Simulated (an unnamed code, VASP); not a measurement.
One calculation of Nb, two programs

The input INCAR:

```
PREC = Accurate
ENCUT = 520
EDIFF = 1E-6
ISMEAR = 1
SIGMA = 0.1
LREAL = False
LASPH = True
NELM = 100
ALGO = Normal
ISIF = 2
LWAVE = False
LCHARG = False
NBANDS = 12
```

File KPOINTS:

```
regular mesh
0
Gamma
  14 14 14
```

POSCAR

```
Nb
1.0
   -1.6231103068      1.6231103068      1.6231103068
    1.6231103068     -1.6231103068      1.6231103068
    1.6231103068      1.6231103068     -1.6231103068
Nb
1
Direct
    0.0000000000      0.0000000000      0.0000000000
```

Input for the unnamed code:

```yaml
crystal:
  lattice:
    - [-1.6231103068, 1.6231103068, 1.6231103068]
    - [1.6231103068, -1.6231103068, 1.6231103068]
    - [1.6231103068, 1.6231103068, -1.6231103068]
  atoms:
    - { symbol: Nb, position: [0.0, 0.0, 0.0] }
hamiltonian:
  xc: lda
  pseudopotentials:
    kind: paw
    paw:
      Nb: "pseudopotentials/Nb.paw"
basis:
  ecutwfc: 420
  fft_grid_basis: typed
kpoints:
  mp_grid: { grid: [14, 14, 14], shift: [0, 0, 0] }
magnetization:
  spin_polarized: false
scf:
  occupations: { method: cold, width: 0.1 }
  lower_state_search: "off"
output:
  stress: true
```

Alike in both runs: task single point; functional LDA; k mesh 14 × 14 × 14; no spin polarisation.

```csv
,VASP,unnamed code
version,VASP 6.6.1,unnamed code
potentials or method,"VASP PAW LDA potentials, release 64 (Nb_sv), cutoff 520 eV","plane waves (420 eV) with PAW, scalar-relativistic"
occupations,"methfessel-paxton of order 1, width 0.1 eV","cold, width 0.1 eV"
valence electrons in the cell,13,13
```

The unnamed code gave:

```
pressure (GPa) : 0.1
```

Question: Estimate VASP's values.

Answer: Pressure (GPa): -0.1.

LDA's correlation is that of Perdew and Zunger in VASP and of Perdew and Wang (1992) in the unnamed code.

Time and hardware:

|  | unnamed code | VASP |
| --- | --- | --- |
| wall time | 0.54 s | not given |
| run on | 2 threads | 1 core |
| processor | Arm Neoverse V2 | Intel Xeon 6975P-C (Granite Rapids) |
| launch command | `dft run input.yaml --threads 2 --pin off --max-ram 5120MiB --backend cpu --events-out ev --progress --plain --runs-dir out` | `mpirun -np 1 vasp_std > vasp.out` |

Each time is that of a single run on a shared host, so it is rough. A run may also have computed things that aren't shown. The unnamed code was a development build.
